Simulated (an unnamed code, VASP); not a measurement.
# KF in VASP and in the unnamed code

File POSCAR:

```
KF
1.0
    0.0000000000      2.8904895941      3.0189607826
    2.8904895941      0.0000000000      3.0189607826
    2.8904895941      2.8904895941      0.0000000000
K F
1 1
Direct
    0.0000000000      0.0000000000      0.0000000000
    0.2500000000      0.2500000000      0.2500000000
```

File INCAR.step1:

```
SYSTEM = KF
PREC = Accurate
ENCUT = 520
ISMEAR = 0
SIGMA = 0.01
LREAL = .False.
LASPH = .True.
NELM = 60
NBANDS = 15
GGA = PE
ALGO = Normal
EDIFF = 1E-4
LWAVE = .True.
LCHARG = .False.
```

Contents of INCAR.step2:

```
SYSTEM = KF
PREC = Accurate
ENCUT = 520
EDIFF = 1E-6
ISMEAR = 0
SIGMA = 0.01
LREAL = .False.
LASPH = .True.
NELM = 60
ALGO = Normal
ISIF = 2
LWAVE = .False.
LCHARG = .True.
METAGGA = R2SCAN
LMIXTAU = .True.
LELF = .True.
LVHAR = .True.
NBANDS = 15
ISTART = 1
```

KPOINTS

```
regular mesh
0
Gamma
  8 8 8
  0 0 0
```

Input for the unnamed code:

```yaml
crystal:
  lattice:
    - [0.0, 2.8904895941, 3.0189607826]
    - [2.8904895941, 0.0, 3.0189607826]
    - [2.8904895941, 2.8904895941, 0.0]
  atoms:
    - { symbol: K, position: [0.0, 0.0, 0.0] }
    - { symbol: F, position: [0.25, 0.25, 0.25] }
kpoints:
  mp_grid: { grid: [8, 8, 8] }
  band_path:
    path:
      - [0.0, 0.0, 0.0]
      - [-0.5, -0.5, 0.0]
      - [-0.375, -0.375, 0.25]
      - [-0.375, 0.0, 0.375]
      - [0.0, 0.0, 0.5]
      - [-0.5, -0.25, 0.25]
    npoints: 1
hamiltonian:
  xc: r2scan
scf:
  occupations: { method: fixed }
  n_extra_bands: 4
output:
  forces: true
  stress: true
  eigenvalues: true
  write_density: true
  write_potential: true
  elf: true
  volumetric_format: npy
```

Change from the starting cell: epitaxial_xy strain -1.5%.

Alike in both runs: task single point; functional r2SCAN; k mesh 8 × 8 × 8; no spin polarisation.

|  | VASP | unnamed code |
| --- | --- | --- |
| version | VASP 6.6.1 | unnamed code |
| potentials or method | VASP PAW PBE potentials, release 64 (K_sv, F) | plane waves, PAW |
| plane-wave cutoff (eV) | 520 | 500 |
| occupations | gaussian, width 0.01 eV | fixed |
| valence electrons in the cell | 16 | 16 |

|  | VASP | unnamed code | unnamed code less VASP |
| --- | --- | --- | --- |
| gap on the k mesh at the Fermi level (eV) | 5.74 | 5.75 | +0.005 |
| pressure (GPa) | 0.1 | 0.1 | +0.01 |
| traceless stress, the component that is largest in VASP (GPa) | -0.05 | -0.06 | -0.008 |

VASP's potentials were made for PBE, not for r2SCAN.

Cost of the runs:

- unnamed code: 10 s of wall time on 4 threads (processor not recorded), started by `dft run input.yaml --threads 4 --pin off --max-ram 3686MiB --backend cpu --events-out ev --progress --plain --runs-dir out`.

Each run was timed once on a shared host, so it is rough. A run may also have computed things that aren't shown. The unnamed code was a development build.
